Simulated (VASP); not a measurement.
# GaN (wurtzite type) (P6_3mc) in VASP: single point with PBE

Aim: the single point of GaN (wurtzite type) with PBE.

Everything below comes from runs of VASP 6.6.1. Logs are shortened: lines on timing, memory, paths and dates and some standing lists are left out, and cuts for length are marked.

### Step 1. The cell of the first run

Symmetry: P6_3mc, No. 186, hexagonal system. The conventional cell has a = 3.218 Å, b = 3.218 Å, c = 5.243 Å, α = 90.00°, β = 90.00°, γ = 120.00°. Ga (site symmetry 3m) has 4 N at 1.97 Å within 2.6 Å. Within 2.6 Å of N (site symmetry 3m) lie 4 Ga at 1.97 Å.

### Step 2. Single point, PBE

The input, INCAR:

```
SYSTEM = GaN
PREC     = Accurate       ! precision mode
ENCUT    = 600            ! plane-wave cutoff, eV
EDIFF    = 1E-6           ! SCF threshold, eV
ISMEAR   = -1             ! smearing method
SIGMA    = 0.02           ! smearing width, eV
LREAL    = .FALSE.        ! projectors in reciprocal space
LASPH    = .TRUE.         ! aspherical terms in the spheres
NELM     = 120            ! most SCF steps
ALGO     = Normal         ! electronic algorithm
ISIF     = 2              ! what is computed and relaxed
LWAVE    = .FALSE.        ! write WAVECAR
LCHARG   = .FALSE.        ! write CHGCAR
GGA      = PE             ! functional
NBANDS   = 26             ! bands
GGA_COMPAT= .FALSE.
```

The input, KPOINTS:

```
Automatic mesh
0
G
  12 12 7
  0 0 0
```

The input, POSCAR:

```
GaN
1.0
    3.2181862426      0.0000000000      0.0000000000
   -1.6090931213      2.7870310402      0.0000000000
    0.0000000000      0.0000000000      5.2428332618
Ga N
2 2
Direct
    0.3333333333      0.6666666667     -0.0003522247
    0.6666666667      0.3333333333      0.4996477753
    0.3333333333      0.6666666667      0.3763522247
    0.6666666667      0.3333333333      0.8763522247
```

Potentials or basis: VASP PAW PBE potentials, release 64 (Ga_d, N).

On the command line:

```
cat potpaw_PBE.64/Ga_d/POTCAR potpaw_PBE.64/N/POTCAR > POTCAR
mpirun -np 1 vasp_std > vasp.out
```

OUTCAR:

```text
SYSTEM = GaN
   PREC = Accurate
   ENCUT = 600
   EDIFF = 1E-6
   ISMEAR = -1
   LREAL = .FALSE.
   LASPH = .TRUE.
   NELM = 120
   ISIF = 2
   GGA = PE

 ion  position               nearest neighbor table
   1  0.333  0.667  1.000-   4 1.97   4 1.97   4 1.97   3 1.97
   2  0.667  0.333  0.500-   3 1.97   3 1.97   3 1.97   4 1.97
   3  0.333  0.667  0.376-   2 1.97   2 1.97   2 1.97   1 1.97
   4  0.667  0.333  0.876-   1 1.97   1 1.97   1 1.97   2 1.97

  LATTYP: Found a hexagonal cell.
 ALAT       =     3.2181862426
 C/A-ratio  =     1.6291267399

  Lattice vectors:

 A1 = (   3.2181862426,   0.0000000000,   0.0000000000)
 A2 = (  -1.6090931213,   2.7870310402,   0.0000000000)
 A3 = (   0.0000000000,   0.0000000000,   5.2428332618)

Analysis of symmetry for initial positions (statically):
=====================================================================
 Subroutine PRICEL returns:
 Original cell was already a primitive cell.

 Routine SETGRP: Setting up the symmetry group for a
 hexagonal supercell.

 Subroutine GETGRP returns: Found 12 space group operations
 (whereof  6 operations were pure point group operations)
 out of a pool of 24 trial point group operations.

The static configuration has the point symmetry C_3v.
 The point group associated with its full space group is C_6v.

Analysis of symmetry for dynamics (positions and initial velocities):
=====================================================================
 Subroutine PRICEL returns:
 Original cell was already a primitive cell.

 Routine SETGRP: Setting up the symmetry group for a
 hexagonal supercell.

 Subroutine GETGRP returns: Found 12 space group operations
 (whereof  6 operations were pure point group operations)
 out of a pool of 24 trial point group operations.

The dynamic configuration has the point symmetry C_3v.
 The point group associated with its full space group is C_6v.

 Subroutine INISYM returns: Found 12 space group operations
 (whereof  6 operations are pure point group operations),
 and found     1 'primitive' translations

----------------------------------------------------------------------------------------

                                     Primitive cell

  volume of cell :      47.0239

  direct lattice vectors                    reciprocal lattice vectors
     3.218186243  0.000000000  0.000000000     0.310734036  0.179402379  0.000000000
    -1.609093121  2.787031040  0.000000000     0.000000000  0.358804759  0.000000000
     0.000000000  0.000000000  5.242833262     0.000000000  0.000000000  0.190736564

  length of vectors
     3.218186243  3.218186243  5.242833262     0.358804759  0.358804759  0.190736564

  position of ions in fractional coordinates (direct lattice)
     0.333333333  0.666666667  0.999647775
     0.666666667  0.333333333  0.499647775
     0.333333333  0.666666667  0.376352225
     0.666666667  0.333333333  0.876352225

  ion indices of the primitive-cell ions
   primitive index   ion index
                 1           1
                 2           2
                 3           3
                 4           4

----------------------------------------------------------------------------------------

 KPOINTS: Automatic mesh

Automatic generation of k-mesh.
 Grid dimensions read from file:
 generate k-points for:   12   12    7

 Generating k-lattice:

  Cartesian coordinates                     Fractional coordinates (reciprocal lattice)
     0.025894503  0.014950198  0.000000000     0.083333333  0.000000000  0.000000000
     0.000000000  0.029900397  0.000000000     0.000000000  0.083333333  0.000000000
     0.000000000  0.000000000  0.027248081     0.000000000  0.000000000  0.142857143

  Length of vectors
     0.029900397  0.029900397  0.027248081

  Shift w.r.t. Gamma in fractional coordinates (k-lattice)
     0.000000000  0.000000000  0.000000000

 Subroutine IBZKPT returns following result:
 ===========================================

 Found     76 irreducible k-points:

 Following reciprocal coordinates:
            Coordinates               Weight
  0.000000  0.000000  0.000000      1.000000
  0.083333  0.000000  0.000000      6.000000
  0.166667  0.000000  0.000000      6.000000
  0.250000  0.000000  0.000000      6.000000
  0.333333  0.000000  0.000000      6.000000
  0.416667  0.000000  0.000000      6.000000
[... 16 lines left out ...]
  0.250000  0.000000  0.142857     12.000000
  0.333333  0.000000  0.142857     12.000000
 [... further k-points ...]
   k-points           NKPTS =     76   k-points in BZ     NKDIM =     76   number of bands    NBANDS=     26
   number of dos      NEDOS =    301   number of ions     NIONS =      4
   total plane-waves  NPLWV =  32928
   dimension x,y,z NGX =    28 NGY =   28 NGZ =   42
   dimension x,y,z NGXF=    56 NGYF=   56 NGZF=   84
   ions per type =               2   2
   NGX,Y,Z   is equivalent  to a cutoff of  14.46, 14.46, 13.32 a.u.
   NGXF,Y,Z  is equivalent  to a cutoff of  28.93, 28.93, 26.64 a.u.
 SYSTEM =  GaN
   PREC   = accura    normal or accurate (medium, high low for compatibility)
   ISTART =      0    job   : 0-new  1-cont  2-samecut
   ICHARG =      2    charge: 1-file 2-atom 10-const
   ISPIN  =      1    spin polarized calculation?
   LNONCOLLINEAR =      F non collinear calculations
   LSORBIT =      F    spin-orbit coupling
   LASPH  =      T    aspherical Exc in radial PAW
   ENCUT  =  600.0 eV  44.10 Ry    6.64 a.u.   6.43  6.43 10.47*2*pi/ulx,y,z
   NELM   =    120;   NELMIN=  2; NELMDL= -5     # of ELM steps
   EDIFF  = 0.1E-05   stopping-criterion for ELM
   LREAL  =      F    real-space projection
   EDIFFG = 0.1E-04   stopping-criterion for IOM
   NSW    =      0    number of steps for IOM
   IBRION =     -1    ionic relax: 0-MD 1-quasi-New 2-CG
   NFREE  =      0    steps in history (QN), initial steepest desc. (CG)
   ISIF   =      2    stress and relaxation
   ISYM   =      2    0-nonsym 1-usesym 2-fastsym
   POTIM  = 0.5000    time-step for ionic-motion
   TEBEG  =    0.0;   TEEND  =   0.0 temperature during run
   PSTRESS=    0.0 pullay stress
   NELECT =      36.0000    total number of electrons
   NUPDOWN=      -1.0000    fix difference up-down
   EMIN   =  10.00;   EMAX   =-10.00  energy-range for DOS
   EFERMI =   0.00;   METHOD = LEGACY
   ISMEAR =    -1;   SIGMA  =   0.02  broadening in eV -4-tet -1-fermi 0-gaus
   EFERMI_NEDOS =   21; number of points for ismear=-14 and -15
   IALGO  =     38    algorithm
   IMIX   =      4    mixing-type and parameters
     AMIX     =   0.40;   BMIX     =  1.00
     AMIX_MAG =   1.60;   BMIX_MAG =  1.00
  volume/ion in A,a.u.               =      11.76        79.33
  Fermi-wavevector in a.u.,A,eV,Ry     =   1.497624  2.830098 30.516184  2.242876
  Thomas-Fermi vector in A             =   2.609488
   LORBIT       =      0    0 simple, 1 ext, 2 COOP (PROOUT), +10 PAW based schemes
   GGA     = PE    functional components
   LHFCALC =     F    Hartree Fock is set to
   AEXX    =    0.0000 exact exchange contribution
   IVDW    =     0    specifies the selected vdW correction
   LEPSILON=     F    determine dielectric tensor
   LRPA    =     F    only Hartree local field effects (RPA)
 non-spin polarized calculation
  energy-cutoff  :      600.00
  volume of cell :       47.02
 maximum number of plane-waves:      1587
 NGX is ok and might be reduce to    28

 number of electron      36.0000003 magnetization

 Free energy of the ion-electron system (eV)
  ---------------------------------------------------
  ext. energy  EPLUGINS =         0.00000000
  ---------------------------------------------------
  free energy    TOTEN  =       -24.33085564 eV

  energy without entropy =      -24.33085564  energy(sigma->0) =      -24.33085564

 E-fermi :   5.4277     XC(G=0): -11.5161

 val. band max:        5.0106405022   @ k =   0.0000   0.0000   0.0000
 cond. band min:       6.7276347939   @ k =   0.0000   0.0000   0.0000
 fundamental gap:      1.7169942917
 Fermi energy:         5.4276588972

 k-point     1 :       0.0000    0.0000    0.0000
  band No.  band energies     occupation
      1     -10.7269      2.00000
      2      -9.9029      2.00000
      3      -8.4105      2.00000
      4      -8.3960      2.00000
      5      -8.3960      2.00000
      6      -8.3402      2.00000
[... 18 lines left out ...]
     25      16.4999      0.00000
     26      16.4999      0.00000

 k-point     2 :       0.0833    0.0000    0.0000
  band No.  band energies     occupation
      1     -10.6626      2.00000
      2      -9.8872      2.00000
      3      -8.4046      2.00000
      4      -8.3868      2.00000
      5      -8.3724      2.00000
      6      -8.3330      2.00000
[... 18 lines left out ...]
     25      16.1549      0.00000
     26      16.6490      0.00000

 k-point     3 :       0.1667    0.0000    0.0000
  band No.  band energies     occupation
      1     -10.4887      2.00000
      2      -9.8488      2.00000
      3      -8.3823      2.00000
      4      -8.3642      2.00000
      5      -8.3188      2.00000
      6      -8.2934      2.00000
[... 18 lines left out ...]
     25      16.1696      0.00000
     26      17.0014      0.00000

 k-point     4 :       0.2500    0.0000    0.0000
  band No.  band energies     occupation
      1     -10.2635      2.00000
      2      -9.8071      2.00000
      3      -8.3592      2.00000
      4      -8.3419      2.00000
      5      -8.2803      2.00000
      6      -8.2468      2.00000
[... 18 lines left out ...]
     25      16.2750      0.00000
     26      17.4684      0.00000
[... 496 lines left out ...]
      1     -10.4405      2.00000
      2      -9.8610      2.00000
      3      -8.3797      2.00000
      4      -8.3620      2.00000
      5      -8.3221      2.00000
      6      -8.2980      2.00000
[... 18 lines left out ...]
     25      15.8330      0.00000
     26      16.8520      0.00000

 k-point    23 :       0.2500    0.0000    0.1429
  band No.  band energies     occupation
      1     -10.2253      2.00000
      2      -9.8138      2.00000
      3      -8.3594      2.00000
      4      -8.3375      2.00000
      5      -8.2897      2.00000
      6      -8.2517      2.00000
[... 18 lines left out ...]
     25      15.9847      0.00000
     26      17.3505      0.00000

 k-point    24 :       0.3333    0.0000    0.1429
  band No.  band energies     occupation
      1     -10.0394      2.00000
      2      -9.7795      2.00000
      3      -8.3500      2.00000
      4      -8.3238      2.00000
      5      -8.2637      2.00000
      6      -8.2074      2.00000
[... 18 lines left out ...]
     25      16.2566      0.00000
     26      17.9159      0.00000

 [... further k-points ...]
[... 5 lines left out ...]
  --------------------------------------------------------------------------------------
  -------------------------------------------------------------------------------------
  Total        0.0055783      0.0055783      0.0191589      0.0000000      0.0000000      0.0000000
  in kB        0.1900625      0.1900625      0.6527734      0.0000000      0.0000000      0.0000000
  external PRESSURE =       0.3442995 kB  Pullay stress =       0.0000000 kB

 VOLUME and BASIS-vectors are now :
 -----------------------------------------------------------------------------
  energy-cutoff  :      600.00
  volume of cell :       47.02
      direct lattice vectors                 reciprocal lattice vectors
     3.218186243  0.000000000  0.000000000     0.310734036  0.179402379  0.000000000
    -1.609093121  2.787031040  0.000000000     0.000000000  0.358804759  0.000000000
     0.000000000  0.000000000  5.242833262     0.000000000  0.000000000  0.190736564

 POSITION                                       TOTAL-FORCE (eV/Angst)
 -----------------------------------------------------------------------------------
     -0.00000      1.85802      5.24099         0.000000      0.000000     -0.001341
      1.60909      0.92901      2.61957        -0.000000      0.000000     -0.001341
     -0.00000      1.85802      1.97315        -0.000000      0.000000      0.001341
      1.60909      0.92901      4.59457         0.000000     -0.000000      0.001341
 -----------------------------------------------------------------------------------
    total drift:                                0.000000      0.000001      0.000074

  FREE ENERGIE OF THE ION-ELECTRON SYSTEM (eV)
  ---------------------------------------------------
  free  energy   TOTEN  =       -24.3308556447 eV

  energy  without entropy=      -24.3308556447  energy(sigma->0) =      -24.33085564
```

It took 2.2 min on 1 thread of Intel Xeon 8481C, shared host; peak memory 0.24 GiB.

Results:

```
Free energy            : -24.3309 eV
Pressure               : 0.0 GPa
Band gap on the k mesh : 1.72 eV
```
